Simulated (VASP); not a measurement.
Runs of VASP 6.6.1 on VRu. The structure is cubic, space group Pm-3m (No. 221). The conventional cell has a = 2.990 Å, b = 2.990 Å, c = 2.990 Å, α = 90.00°, β = 90.00°, γ = 90.00°. V (site symmetry m-3m) has 8 Ru at 2.59 Å and 6 V at 2.99 Å within 3.4 Å. Ru (site symmetry m-3m) has 8 V at 2.59 Å and 6 Ru at 2.99 Å within 3.4 Å. 

```csv
spin,gap on the mesh (eV),pressure (GPa),moment (μB)
"collinear, zero start",none,-10.4,0.00
"collinear, antiferromagnetic start",none,-10.4,(a)
"collinear, ferromagnetic start",none,-10.5,0.00
off,none,-10.4,-
```

Alike in all rows: task single point; level LDA; potentials or basis VASP PAW LDA potentials, release 64 (V_sv, Ru_pv); cell as given; k mesh 9 × 9 × 9; cutoff (eV) 500; smearing fermi-dirac 0.05 eV.

Question: Estimate the missing entries.

Answer: (a) 0.01.

Caveats: the cell stands under tension; an empty level that is flat over the whole mesh can mark a ghost state of the potentials, or a narrow d or f band (at least some runs); the moments typed at the start vanished in this run (at least some runs); no moment was typed at the start, so none could form (at least some runs).

A k mesh can miss the band edges, and the runs leave out spin-orbit coupling on Ru.

A gap of «none» marks levels without a gap at the run's occupations.

Timing: 4 timed runs behind this (LDA single point; inputs of 2 atoms) took 9 to 33 s of wall time each, on one MPI rank of Intel Xeon (Emerald Rapids) or Intel Xeon 8481C. Launch command: `mpirun -np 1 vasp_std > vasp.out`. The machines were shared, so the times are rough.
